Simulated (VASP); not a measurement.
Wanted: the native input for a VASP 6.6.1 run.

| Quantity | Value |
| --- | --- |
| Task | single point |
| Functional | r2SCAN |
| Potentials or basis | VASP PAW PBE potentials, release 64 (Ag) |
| Cutoff | 550 eV |
| k mesh | 8 × 8 × 8 |
| Occupations | fermi-dirac, width 0.1 eV |
| Spin | no spin polarisation |
| Dipole correction | no |
| Further INCAR settings | ALGO = Normal; EDIFF = 1e-06; NBANDS = 12 |

The system is Ag.

```
Ag
1.0
     0.00000    2.01361    2.01361
     2.01361    0.00000    2.01361
     2.01361    2.01361    0.00000
Ag
1
Direct
  0.00000 0.00000 0.00000
```

One way to write it, as run:

POSCAR

```
Ag
1.0
    0.0000000000      2.0136085800      2.0136085800
    2.0136085800      0.0000000000      2.0136085800
    2.0136085800      2.0136085800      0.0000000000
Ag
1
Direct
    0.0000000000      0.0000000000      0.0000000000
```

INCAR.step1

```
SYSTEM = Ag
PREC = Accurate ; ENCUT = 550
ISMEAR = -1 ; SIGMA = 0.1
LREAL = .FALSE. ; LASPH = .TRUE.
NELM = 120 ; NBANDS = 12
GGA = PE ; ALGO = Normal
EDIFF = 1E-5 ; LWAVE = .TRUE.
LCHARG = .FALSE. ; GGA_COMPAT = .FALSE.
```

INCAR.step2

```
SYSTEM = Ag
PREC = Accurate ; ENCUT = 550
EDIFF = 1E-6 ; ISMEAR = -1
SIGMA = 0.1 ; LREAL = .FALSE.
LASPH = .TRUE. ; NELM = 120
ALGO = Normal ; ISIF = 2
LWAVE = .FALSE. ; LCHARG = .FALSE.
METAGGA = R2SCAN ; LMIXTAU = .TRUE.
NBANDS = 12 ; ISTART = 1
GGA_COMPAT = .FALSE.
```

KPOINTS

```
Automatic mesh
0
G
  8 8 8
  0 0 0
```

Potentials or basis: VASP PAW PBE potentials, release 64 (Ag).

Command:

```console
$ cat potpaw_PBE.64/Ag/POTCAR > POTCAR
$ cp INCAR.step1 INCAR
$ mpirun -np 1 vasp_std > vasp.out
$ cp INCAR.step2 INCAR
$ mpirun -np 1 vasp_std > vasp.out
```

It gave:

The pressure is 7.8 GPa and the band gap on the k mesh is zero (an odd number of electrons rules out a gap without spin polarisation).

Caveat: the cell stands under pressure; the PAW data sets were made with another functional, which shifts forces and pressure a little.

Run time: 9 s on 1 thread of Intel Xeon 8481C, on a shared host, peak memory 0.15 GiB.
